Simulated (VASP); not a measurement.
A run of VASP 6.6.1 is set up as follows.

Contents of INCAR:

```
SYSTEM = Sc3AlP
PREC = Accurate ; ENCUT = 520
EDIFF = 1E-6 ; ISMEAR = 0
SIGMA = 0.1 ; LREAL = .False.
LASPH = .True. ; NELM = 150
ALGO = Normal ; ISIF = 2
LWAVE = .False. ; LCHARG = .False.
ISPIN = 2 ; MAGMOM = 1 1 1 0 0
LORBIT = 11 ; LMAXMIX = 4
GGA = PE ; NBANDS = 32
```

The input KPOINTS:

```
regular mesh
0
Gamma
  4 4 4
  0 0 0
```

Contents of POSCAR:

```
Sc3AlP
1.0
    4.8549514274      0.0000000000      0.0000000000
    0.0000000000      4.8549514274      0.0000000000
    0.0000000000      0.0000000000      4.8549514274
Sc Al P
3 1 1
Direct
    0.0000000000      0.5000000000      0.5000000000
    0.5000000000      0.0000000000      0.5000000000
    0.5000000000      0.5000000000      0.0000000000
    0.0000000000      0.0000000000      0.0000000000
    0.5000000000      0.5000000000      0.5000000000
```

Potentials or basis: VASP PAW PBE potentials, release 64 (Sc_sv, Al, P).

Launch:

```sh
$ cat potpaw_PBE.64/Sc_sv/POTCAR potpaw_PBE.64/Al/POTCAR potpaw_PBE.64/P/POTCAR > POTCAR
$ mpirun -np 1 vasp_std > vasp.out
```

**Question.** Predict the net moment.

**Answer.** 0.00 μB per cell.

**Question.** Predict the pressure.

**Answer.** 0.3 GPa.

The PBE single point behind this (5 atoms in its input) took 34 s (wall time) on one MPI rank of Intel Xeon 6975P-C (Granite Rapids). The host was shared with other jobs.
